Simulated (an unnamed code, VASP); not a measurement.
**Re in VASP and in the unnamed code**

```
Re
1.0
     0.00000    1.95663    1.95663
     1.95663    0.00000    1.95663
     1.95663    1.95663    0.00000
Re
1
Direct
  0.00000 0.00000 0.00000
```

Alike in both runs: functional PBE; k mesh 8 × 8 × 8; occupations gaussian, width 0.1 eV; no spin polarisation.

The unnamed code relaxed the structure, and its values are those at the end. VASP's run is a single point on that final structure, the one shown.

|  | VASP | unnamed code |
| --- | --- | --- |
| version | VASP 6.6.1 | unnamed code |
| potentials or method | VASP PAW PBE potentials, release 64 (Re) | scalar-relativistic, plane waves, PAW |
| plane-wave cutoff (eV) | 600 | 420 |
| valence electrons in the cell | 7 | 15 |

The unnamed code gave:

| Item | Value |
| --- | --- |
| gap on the k mesh at the Fermi level (eV) | none |
| pressure (GPa) | 0.0 |

Problem. Which values does VASP return?

Solution. gap on the k mesh at the Fermi level (eV): none; pressure (GPa): -0.4.

A gap of «none» marks a metal or a gap that the smearing closes. VASP's potentials hold 7 valence electrons a cell and the unnamed code's 15, so a difference there can come from the potentials and not from the codes.

Neither program's run includes spin-orbit coupling.

Cost of the runs:

|  | VASP | unnamed code |
| --- | --- | --- |
| wall time | not given | 1.6 s |
| run on | 1 core | 1 thread |
| processor | Intel Xeon Platinum 8259CL (Skylake/Cascade Lake) | Intel Xeon Platinum 8488C (Sapphire Rapids) |
| launch command | `mpirun -np 1 vasp_std > vasp.out` | `dft run input.yaml --threads 1 --pin off --max-ram 3072MiB --backend cpu --events-out ev --progress --plain --runs-dir out` |

Each run was timed once on a shared host, so it is rough. The unnamed code's time covers its whole relaxation, of 5 steps. The unnamed code was a development build.
